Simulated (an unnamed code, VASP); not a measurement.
One calculation of Hf, two programs

File INCAR:

```
  PREC = Accurate
  ENCUT = 520
  EDIFF = 1E-7
  ISMEAR = -1
  SIGMA = 0.1
  LREAL = F
  LASPH = T
  NELM = 100
  ALGO = Normal
  ISIF = 2
  LWAVE = F
  LCHARG = F
  GGA = PE
  NBANDS = 17
```

The input KPOINTS:

```
Automatic mesh
0
Gamma
  19 19 10
```

POSCAR

```
Hf
1.0
    3.2045059552      0.0000000000      0.0000000000
   -1.6022529776      2.7751835638      0.0000000000
    0.0000000000      0.0000000000      5.0738215932
Hf
2
Direct
    0.3333333333      0.6666666667      0.2500000000
    0.6666666667      0.3333333333      0.7500000000
```

Input for the unnamed code:

```yaml
crystal:
  lattice:
    - [3.2045059552, 0.0, 0.0]
    - [-1.6022529776, 2.7751835638, 0.0]
    - [0.0, 0.0, 5.0738215932]
  atoms:
    - { symbol: Hf, position: [0.3333333333, 0.6666666667, 0.25] }
    - { symbol: Hf, position: [0.6666666667, 0.3333333333, 0.75] }
hamiltonian:
  xc: pbe
  pseudopotentials:
    kind: paw
    paw:
      Hf: "pseudopotentials/Hf.paw"
basis:
  ecutwfc: 420
  fft_grid_basis: typed
kpoints:
  mp_grid: { grid: [19, 19, 10], shift: [0, 0, 0] }
magnetization:
  spin_polarized: false
scf:
  occupations: { method: fermi_dirac, width: 0.1 }
output:
  stress: true
```

Alike in both runs: task single point; functional PBE; k mesh 19 × 19 × 10; occupations fermi-dirac, width 0.1 eV; no spin polarisation.

|  | VASP | unnamed code |
| --- | --- | --- |
| version | VASP 6.6.1 | unnamed code |
| potentials or method | VASP PAW PBE potentials, release 64 (Hf_pv) | plane waves (420 eV) with PAW, scalar-relativistic |
| plane-wave cutoff (eV) | 520 | 420 |
| valence electrons in the cell | 20 | 52 |

VASP gave:

| Property | Result |
| --- | --- |
| pressure (GPa) | -0.5 |
| traceless stress, the component that is largest in VASP (GPa) | -0.08 |

What did the unnamed code give for the same quantities?

Pressure (GPa): -0.1; traceless stress, the component that is largest in VASP (GPa): -0.01.

VASP's potentials hold 20 valence electrons a cell and the unnamed code's 52, so a difference there can come from the potentials and not from the codes.

Spin-orbit coupling is off throughout.
